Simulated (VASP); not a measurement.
# FrI (F-43m) in VASP: further runs

Runs on FrI. Level: PBE. Tasks: single point.

Program: VASP 6.6.1. These are calculated values, not measurements. Logs are shortened: lines on timing, memory, paths and dates and some standing lists are left out, and cuts for length are marked.

## Step 1: The cell of the first run

The structure is cubic, space group F-43m (No. 216). The conventional cell has a = 9.097 Å, b = 9.097 Å, c = 9.097 Å, α = 90.00°, β = 90.00°, γ = 90.00°. Fr (site symmetry -43m) has 4 I at 3.94 Å within 5.2 Å. Within 5.2 Å of I (site symmetry -43m) lie 4 Fr at 3.94 Å.

## Step 2: Single point, PBE

INCAR

```
SYSTEM = FrI
  PREC = Accurate
  ENCUT = 520
  EDIFF = 1E-7
  ISMEAR = 0
  SIGMA = 0.05
  LREAL = .False.
  LASPH = .True.
  NELM = 100
  ALGO = Normal
  ISIF = 2
  LWAVE = .False.
  LCHARG = .False.
  GGA = PE
  NBANDS = 15
```

KPOINTS

```
Automatic mesh
0
Gamma
  8 8 8
  0 0 0
```

POSCAR

```
FrI
1.0
    0.0000000000      4.5487268104      4.5487268104
    4.5487268104      0.0000000000      4.5487268104
    4.5487268104      4.5487268104      0.0000000000
Fr I
1 1
Direct
    0.0000000000      0.0000000000      0.0000000000
    0.2500000000      0.2500000000      0.2500000000
```

Potentials or basis: VASP PAW PBE potentials, release 64 (Fr_sv, I).

Command:

```console
$ cat potpaw_PBE.64/Fr_sv/POTCAR potpaw_PBE.64/I/POTCAR > POTCAR
$ mpirun -np 1 vasp_std > vasp.out
```

OUTCAR:

```text
SYSTEM = FrI
   PREC = Accurate
   ENCUT = 520
   EDIFF = 1E-7
   ISMEAR = 0
   LREAL = .False.
   LASPH = .True.
   NELM = 100
   ISIF = 2
   GGA = PE

 ion  position               nearest neighbor table
   1  0.000  0.000  0.000-
   2  0.250  0.250  0.250-

  LATTYP: Found a face centered cubic cell.
 ALAT       =     9.0974536208

  Lattice vectors:

 A1 = (   0.0000000000,   4.5487268104,   4.5487268104)
 A2 = (   4.5487268104,   0.0000000000,   4.5487268104)
 A3 = (   4.5487268104,   4.5487268104,   0.0000000000)

Analysis of symmetry for initial positions (statically):
=====================================================================
 Subroutine PRICEL returns:
 Original cell was already a primitive cell.

 Routine SETGRP: Setting up the symmetry group for a
 face centered cubic supercell.

 Subroutine GETGRP returns: Found 24 space group operations
 (whereof 24 operations were pure point group operations)
 out of a pool of 48 trial point group operations.

The static configuration has the point symmetry T_d .

Analysis of symmetry for dynamics (positions and initial velocities):
=====================================================================
 Subroutine PRICEL returns:
 Original cell was already a primitive cell.

 Routine SETGRP: Setting up the symmetry group for a
 face centered cubic supercell.

 Subroutine GETGRP returns: Found 24 space group operations
 (whereof 24 operations were pure point group operations)
 out of a pool of 48 trial point group operations.

The dynamic configuration has the point symmetry T_d .

 Subroutine INISYM returns: Found 24 space group operations
 (whereof 24 operations are pure point group operations),
 and found     1 'primitive' translations

----------------------------------------------------------------------------------------

                                     Primitive cell

  volume of cell :     188.2346

  direct lattice vectors                    reciprocal lattice vectors
     0.000000000  4.548726810  4.548726810    -0.109920868  0.109920868  0.109920868
     4.548726810  0.000000000  4.548726810     0.109920868 -0.109920868  0.109920868
     4.548726810  4.548726810  0.000000000     0.109920868  0.109920868 -0.109920868

  length of vectors
     6.432871147  6.432871147  6.432871147     0.190388528  0.190388528  0.190388528

  position of ions in fractional coordinates (direct lattice)
     0.000000000  0.000000000  0.000000000
     0.250000000  0.250000000  0.250000000

  ion indices of the primitive-cell ions
   primitive index   ion index
                 1           1
                 2           2

----------------------------------------------------------------------------------------

 KPOINTS: Automatic mesh

Automatic generation of k-mesh.
 Grid dimensions read from file:
 generate k-points for:    8    8    8

 Generating k-lattice:

  Cartesian coordinates                     Fractional coordinates (reciprocal lattice)
    -0.013740109  0.013740109  0.013740109     0.125000000  0.000000000  0.000000000
     0.013740109 -0.013740109  0.013740109     0.000000000  0.125000000  0.000000000
     0.013740109  0.013740109 -0.013740109     0.000000000  0.000000000  0.125000000

  Length of vectors
     0.023798566  0.023798566  0.023798566

  Shift w.r.t. Gamma in fractional coordinates (k-lattice)
     0.000000000  0.000000000  0.000000000

 Subroutine IBZKPT returns following result:
 ===========================================

 Found     29 irreducible k-points:

 Following reciprocal coordinates:
            Coordinates               Weight
  0.000000  0.000000  0.000000      1.000000
  0.125000  0.000000  0.000000      8.000000
  0.250000  0.000000  0.000000      8.000000
  0.375000  0.000000  0.000000      8.000000
  0.500000  0.000000  0.000000      4.000000
  0.125000  0.125000  0.000000      6.000000
[... 16 lines left out ...]
  0.500000  0.250000  0.125000     48.000000
 -0.375000  0.250000  0.125000     24.000000
 [... further k-points ...]
   k-points           NKPTS =     29   k-points in BZ     NKDIM =     29   number of bands    NBANDS=     15
   number of dos      NEDOS =    301   number of ions     NIONS =      2
   total plane-waves  NPLWV = 110592
   dimension x,y,z NGX =    48 NGY =   48 NGZ =   48
   dimension x,y,z NGXF=    96 NGYF=   96 NGZF=   96
   ions per type =               1   1
   NGX,Y,Z   is equivalent  to a cutoff of  12.40, 12.40, 12.40 a.u.
   NGXF,Y,Z  is equivalent  to a cutoff of  24.81, 24.81, 24.81 a.u.
 SYSTEM =  FrI
   PREC   = accura    normal or accurate (medium, high low for compatibility)
   ISTART =      0    job   : 0-new  1-cont  2-samecut
   ICHARG =      2    charge: 1-file 2-atom 10-const
   ISPIN  =      1    spin polarized calculation?
   LNONCOLLINEAR =      F non collinear calculations
   LSORBIT =      F    spin-orbit coupling
   LASPH  =      T    aspherical Exc in radial PAW
   ENCUT  =  520.0 eV  38.22 Ry    6.18 a.u.  11.96 11.96 11.96*2*pi/ulx,y,z
   NELM   =    100;   NELMIN=  2; NELMDL= -5     # of ELM steps
   EDIFF  = 0.1E-06   stopping-criterion for ELM
   LREAL  =      F    real-space projection
   EDIFFG = 0.1E-05   stopping-criterion for IOM
   NSW    =      0    number of steps for IOM
   IBRION =     -1    ionic relax: 0-MD 1-quasi-New 2-CG
   NFREE  =      0    steps in history (QN), initial steepest desc. (CG)
   ISIF   =      2    stress and relaxation
   ISYM   =      2    0-nonsym 1-usesym 2-fastsym
   POTIM  = 0.5000    time-step for ionic-motion
   TEBEG  =    0.0;   TEEND  =   0.0 temperature during run
   PSTRESS=    0.0 pullay stress
   NELECT =      16.0000    total number of electrons
   NUPDOWN=      -1.0000    fix difference up-down
   EMIN   =  10.00;   EMAX   =-10.00  energy-range for DOS
[... 5 lines left out ...]
     AMIX     =   0.40;   BMIX     =  1.00
     AMIX_MAG =   1.60;   BMIX_MAG =  1.00
  volume/ion in A,a.u.               =      94.12       635.14
  Fermi-wavevector in a.u.,A,eV,Ry     =   0.719805  1.360235  7.049444  0.518120
  Thomas-Fermi vector in A             =   1.809095
   LORBIT       =      0    0 simple, 1 ext, 2 COOP (PROOUT), +10 PAW based schemes
   GGA     = PE    functional components
   LHFCALC =     F    Hartree Fock is set to
   AEXX    =    0.0000 exact exchange contribution
   IVDW    =     0    specifies the selected vdW correction
   LEPSILON=     F    determine dielectric tensor
   LRPA    =     F    only Hartree local field effects (RPA)
 non-spin polarized calculation
 Gauss-broadening in eV      SIGMA  =   0.05
  energy-cutoff  :      520.00
  volume of cell :      188.23
 maximum number of plane-waves:      5104
   NGX = 23   NGY = 23   NGZ = 23

 number of electron      16.0000001 magnetization

 Free energy of the ion-electron system (eV)
  ---------------------------------------------------
  ext. energy  EPLUGINS =         0.00000000
  ---------------------------------------------------
  free energy    TOTEN  =        -5.07653808 eV

  energy without entropy =       -5.07653808  energy(sigma->0) =       -5.07653808

 E-fermi :  -1.9474     XC(G=0):  -5.1702

 val. band max:       -2.2092034170   @ k =  -0.2500   0.5000   0.2500
 cond. band min:       1.1553784296   @ k =   0.0000   0.0000   0.0000
 fundamental gap:      3.3645818466
 Fermi energy:        -1.9474116506

 k-point     1 :       0.0000    0.0000    0.0000
  band No.  band energies     occupation
      1     -24.4549      2.00000
      2     -12.1921      2.00000
      3      -8.2399      2.00000
      4      -8.2399      2.00000
      5      -8.2399      2.00000
      6      -2.3353      2.00000
      7      -2.3353      2.00000
      8      -2.3353      2.00000
      9       1.1554      0.00000
     10       4.1260      0.00000
     11       4.1260      0.00000
     12       4.9158      0.00000
     13       4.9158      0.00000
     14       4.9158      0.00000
     15       6.0104      0.00000

 k-point     2 :       0.1250    0.0000    0.0000
  band No.  band energies     occupation
      1     -24.4548      2.00000
      2     -12.1950      2.00000
      3      -8.2419      2.00000
      4      -8.2419      2.00000
      5      -8.2368      2.00000
      6      -2.3577      2.00000
      7      -2.3268      2.00000
      8      -2.3268      2.00000
      9       1.3297      0.00000
     10       4.0105      0.00000
     11       4.0105      0.00000
     12       4.7836      0.00000
     13       5.1483      0.00000
     14       5.1483      0.00000
     15       5.4338      0.00000

 k-point     3 :       0.2500    0.0000    0.0000
  band No.  band energies     occupation
      1     -24.4546      2.00000
      2     -12.2019      2.00000
      3      -8.2467      2.00000
      4      -8.2467      2.00000
      5      -8.2296      2.00000
      6      -2.4000      2.00000
      7      -2.3066      2.00000
      8      -2.3066      2.00000
      9       1.7810      0.00000
     10       3.9015      0.00000
     11       3.9015      0.00000
     12       4.3385      0.00000
     13       4.8505      0.00000
     14       5.3099      0.00000
     15       5.3099      0.00000
[... 343 lines left out ...]
 k-point    23 :       0.5000    0.2500    0.1250
  band No.  band energies     occupation
      1     -24.4542      2.00000
      2     -12.2126      2.00000
      3      -8.2740      2.00000
      4      -8.2580      2.00000
      5      -8.1946      2.00000
      6      -2.4538      2.00000
      7      -2.2828      2.00000
      8      -2.2570      2.00000
      9       2.6302      0.00000
     10       3.3131      0.00000
     11       3.7151      0.00000
     12       4.1426      0.00000
     13       5.0579      0.00000
     14       5.2165      0.00000
     15       5.5068      0.00000

 k-point    24 :      -0.3750    0.2500    0.1250
  band No.  band energies     occupation
      1     -24.4542      2.00000
      2     -12.2148      2.00000
      3      -8.2783      2.00000
      4      -8.2604      2.00000
      5      -8.1889      2.00000
      6      -2.4511      2.00000
      7      -2.2863      2.00000
      8      -2.2486      2.00000
      9       2.8942      0.00000
     10       3.1713      0.00000
     11       3.6863      0.00000
     12       4.1065      0.00000
     13       5.0367      0.00000
     14       5.1615      0.00000
     15       5.5404      0.00000

 [... further k-points ...]
[... 5 lines left out ...]
  --------------------------------------------------------------------------------------
  -------------------------------------------------------------------------------------
  Total       -0.3463904     -0.3463904     -0.3463904      0.0000000      0.0000000      0.0000000
  in kB       -2.9483354     -2.9483354     -2.9483354      0.0000000      0.0000000      0.0000000
  external PRESSURE =      -2.9483354 kB  Pullay stress =       0.0000000 kB

 VOLUME and BASIS-vectors are now :
 -----------------------------------------------------------------------------
  energy-cutoff  :      520.00
  volume of cell :      188.23
      direct lattice vectors                 reciprocal lattice vectors
     0.000000000  4.548726810  4.548726810    -0.109920868  0.109920868  0.109920868
     4.548726810  0.000000000  4.548726810     0.109920868 -0.109920868  0.109920868
     4.548726810  4.548726810  0.000000000     0.109920868  0.109920868 -0.109920868

 POSITION                                       TOTAL-FORCE (eV/Angst)
 -----------------------------------------------------------------------------------
      0.00000      0.00000      0.00000         0.000000      0.000000      0.000000
      2.27436      2.27436      2.27436        -0.000000     -0.000000     -0.000000
 -----------------------------------------------------------------------------------
    total drift:                                0.000000      0.000000      0.000000

  FREE ENERGIE OF THE ION-ELECTRON SYSTEM (eV)
  ---------------------------------------------------
  free  energy   TOTEN  =        -5.0765380833 eV

  energy  without entropy=       -5.0765380833  energy(sigma->0) =       -5.07653808
```

It took 50 s on 1 thread of Intel Xeon Platinum 8488C (Sapphire Rapids), shared host; peak memory 0.39 GiB.

What came out:

| Item | Value |
| --- | --- |
| Free energy | -5.0765 eV |
| Pressure | -0.3 GPa |
| Band gap on the k mesh | 3.36 eV (least direct gap 3.49 eV) |

Levels at points of the mesh, in eV from the valence-band top:
```tsv
k point	band 4	band 5	band 6	band 7	band 8	band 9	band 10	band 11	band 12	band 13
(0.00, 0.00, 0.00)	-6.03	-6.03	-0.13	-0.13	-0.13	3.36	6.34	6.34	7.12	7.12
(0.50, 0.00, 0.00)	-6.04	-6.01	-0.23	-0.07	-0.07	4.92	5.41	6.18	6.18	7.11
(0.50, 0.50, 0.00)	-6.06	-5.97	-0.34	0.00	0.00	4.98	5.42	6.26	7.07	7.07
```

Caveat: spin-orbit coupling is left out, which moves the levels of the heavy elements. A k mesh can miss the band edges.

## Step 3: Single point, PBE (83.38 Å³/atom)

This run uses another cell than the first one, of 83.38 Å³/atom.

INCAR

```
  PREC = Accurate
  ENCUT = 520
  EDIFF = 1E-6
  ISMEAR = 0
  SIGMA = 0.05
  LREAL = False
  LASPH = True
  NELM = 100
  ALGO = Normal
  ISIF = 2
  LWAVE = False
  LCHARG = False
  GGA = PE
  NBANDS = 15
```

KPOINTS

```
regular mesh
0
Gamma
  8 8 8
```

POSCAR

```
FrI
1.0
    0.0000000000      4.3686643028      4.3686643028
    4.3686643028      0.0000000000      4.3686643028
    4.3686643028      4.3686643028      0.0000000000
Fr I
1 1
Direct
    0.0000000000      0.0000000000      0.0000000000
    0.2500000000      0.2500000000      0.2500000000
```

Potentials or basis: VASP PAW PBE potentials, release 64 (Fr_sv, I).

Command:

```console
$ cat potpaw_PBE.64/Fr_sv/POTCAR potpaw_PBE.64/I/POTCAR > POTCAR
$ mpirun -np 1 vasp_std > vasp.out
```

It took 50 s on 1 thread of Intel Xeon Platinum 8488C (Sapphire Rapids), shared host; peak memory 0.38 GiB.

It converged, with:

* Free energy: -5.0782 eV
* Pressure: 0.3 GPa
* Band gap on the k mesh: 3.47 eV (least direct gap 3.68 eV)

Levels at points of the mesh, in eV from the valence-band top:
| k point | band 4 | band 5 | band 6 | band 7 | band 8 | band 9 | band 10 | band 11 | band 12 | band 13 |
| --- | --- | --- | --- | --- | --- | --- | --- | --- | --- | --- |
| (0.00, 0.00, 0.00) | -5.83 | -5.83 | -0.21 | -0.21 | -0.21 | 3.47 | 6.45 | 6.45 | 7.38 | 7.38 |
| (0.50, 0.00, 0.00) | -5.85 | -5.79 | -0.29 | -0.12 | -0.12 | 5.18 | 5.56 | 6.32 | 6.32 | 7.33 |
| (0.50, 0.50, 0.00) | -5.88 | -5.73 | -0.47 | 0.00 | 0.00 | 5.03 | 5.49 | 6.81 | 7.30 | 7.30 |

Caveat: spin-orbit coupling is left out, which moves the levels of the heavy elements. A k mesh can miss the band edges.
